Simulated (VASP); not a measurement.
A run of VASP 6.6.1:

INCAR

```
SYSTEM = SnSe
PREC     = Accurate       ! precision mode
ENCUT    = 520            ! plane-wave cutoff, eV
EDIFF    = 1E-7           ! SCF threshold, eV
ISMEAR   = 0              ! smearing method
SIGMA    = 0.02           ! smearing width, eV
LREAL    = .FALSE.        ! projectors in reciprocal space
LASPH    = .TRUE.         ! aspherical terms in the spheres
NELM     = 60             ! most SCF steps
ALGO     = Normal         ! electronic algorithm
ISIF     = 2              ! what is computed and relaxed
LWAVE    = .FALSE.        ! write WAVECAR
LCHARG   = .FALSE.        ! write CHGCAR
GGA      = PE             ! functional
NBANDS   = 50             ! bands
KPAR     = 2
```

KPOINTS

```
regular mesh
0
G
  4 6 6
  0 0 0
```

File POSCAR:

```
SnSe
1.0
   11.6329207469      0.0000000000      0.0000000000
    0.0000000000      4.1797150033      0.0000000000
    0.0000000000      0.0000000000      4.5206549420
Sn Se
4 4
Direct
    0.1189729991      0.2500000000      0.1131732387
    0.3810270009      0.7500000000      0.6131732387
    0.6189729991      0.2500000000      0.3868267613
    0.8810270009      0.7500000000      0.8868267613
    0.3557601798      0.2500000000      0.0249233151
    0.1442398202      0.7500000000      0.5249233151
    0.8557601798      0.2500000000      0.4750766849
    0.6442398202      0.7500000000      0.9750766849
```

Potentials or basis: VASP PAW PBE potentials, release 64 (Sn_d, Se).

Launch:

```sh
$ cat potpaw_PBE.64/Sn_d/POTCAR potpaw_PBE.64/Se/POTCAR > POTCAR
$ mpirun -np 2 vasp_std > vasp.out
```

Hardware: 2 MPI ranks on Intel(R) Xeon(R) 6975P-C (Granite Rapids), on a shared host.

Problem. Estimate the wall time of this run.

Solution. Run time: 2.2 min on 2 MPI ranks on Intel(R) Xeon(R) 6975P-C (Granite Rapids), with other jobs on the host, peak memory 0.57 GiB a rank. Counts: scf iterations 14, k points 48.
